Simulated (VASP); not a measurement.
BaIn9CoIr (a cell with a defect): single point with PBE+U

BaIn9CoIr (a cell with a defect):

```
Ir Co Ba In
1.0
     4.45515    8.07084   -0.11093
    -4.46560    8.07687    0.22603
    -0.16247    0.03204    4.42504
Ir Co Ba In
1 1 1 9
Direct
  0.66961 0.65962 0.05532
  0.37132 0.32985 0.99852
  0.94390 0.04544 0.01710
  0.38367 0.80285 0.50709
  0.22462 0.17344 0.47791
  0.80653 0.38785 0.47992
  0.59743 0.18906 0.46747
  0.77556 0.78125 0.48370
  0.20238 0.60046 0.47208
  0.96628 0.49692 0.04070
  0.49787 0.50042 0.02313
  0.47389 0.00860 0.04723
```

```
Program             : VASP 6.6.1
Task                : single point
Functional          : PBE
Potentials or basis : VASP PAW PBE potentials, release 64 (Ir, Co, Ba_sv, In_d)
Cutoff              : 520 eV
k mesh              : 3 × 3 × 4, shifted
Occupations         : methfessel-paxton, width 0.0605 eV
Spin                : no spin polarisation
Hubbard terms       : Co d U = 3.66 eV
```

* Pressure: 1.0 GPa
* Largest force: 6.176 eV/Å
* Band gap on the k mesh: zero (an odd number of electrons rules out a gap without spin polarisation)

Forces on the atoms (eV/Å):
```
Ir  -4.455 -2.459 -0.997
Co  -0.441 -1.219 -0.318
Ba   0.638 -0.193 -0.105
In   0.871 -0.027  0.249
In  -1.210  0.691  0.622
In  -0.323 -0.203  1.072
In  -0.667 -0.326  0.794
In   0.074  0.565  1.286
In   0.397 -0.679  0.305
In   5.135  3.248 -1.106
In  -0.315  0.366 -0.534
In   0.295  0.237 -1.270
```

Stress tensor (GPa, compression positive):
```
 2.83  1.55  0.60
 1.55  0.18 -0.36
 0.60 -0.36 -0.03
```

Levels at points of the mesh, in eV from the Fermi level:
```
           k point  band 70  band 71  band 72  band 73  band 74  band 75  band 76  band 77
(0.50, 0.00, 0.00)    -0.62    -0.40     0.27     0.53     0.57     0.80     1.31     1.62
(0.50, 0.00, 0.50)    -1.05    -0.93    -0.91    -0.51     0.16     0.23     0.31     0.72
```

Eigenvalues of the final occupation matrices:
| site | spin | trace | eigenvalues |
| --- | --- | --- | --- |
| site 2 d | 1 | 3.80 | 0.67 0.73 0.77 0.80 0.84 |
| site 2 d | 2 | 3.80 | 0.67 0.73 0.77 0.80 0.84 |

It took 5.7 min on 4 MPI ranks on AMD EPYC 7R32 (Zen 2), with other jobs on the host, peak memory 0.71 GiB a rank.

Caveat: spin-orbit coupling is left out, which moves the levels of the heavy elements; the run has no spin polarisation; U without spin polarisation on a metal has little footing; the U is typed as a test and isn't derived for this compound. Spin polarisation is off, so any magnetic state and its effect on volume and gap are missing.
